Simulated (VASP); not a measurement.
ZnS, 8 atoms in the cell. The typed cell holds 8 atoms: a = 3.811 Å, b = 3.811 Å, c = 12.661 Å, α = 81.34°, β = 81.34°, γ = 60.00°.  This cell differs from its parent crystal: the part above a cut slid along it.

```yaml
Program: VASP 6.6.1
Task: single point
Functional: r2SCAN
Potentials_or_basis: VASP PAW PBE potentials, release 64 (Zn, S)
Cutoff: 520 eV
k_mesh: 7 × 7 × 2
Occupations: gaussian, width 0.05 eV
Spin: no spin polarisation
Dipole_correction: no
Further_INCAR_settings: ALGO = Normal; EDIFF = 1e-06; NBANDS = 46
```

Potentials or basis: VASP PAW PBE potentials, release 64 (Zn, S).

Command:

```console
$ cat potpaw_PBE.64/Zn/POTCAR potpaw_PBE.64/S/POTCAR > POTCAR
$ cp INCAR.step1 INCAR
$ mpirun -np 1 vasp_std > vasp.out
$ cp INCAR.step2 INCAR
$ mpirun -np 1 vasp_std > vasp.out
```

Hardware: 1 thread of Intel Xeon 8259CL, with other jobs on the host.

Estimate the wall time of this run.

It took 14 min on 1 thread of Intel Xeon 8259CL, with other jobs on the host, peak memory 0.4 GiB. Counts: k points 32.
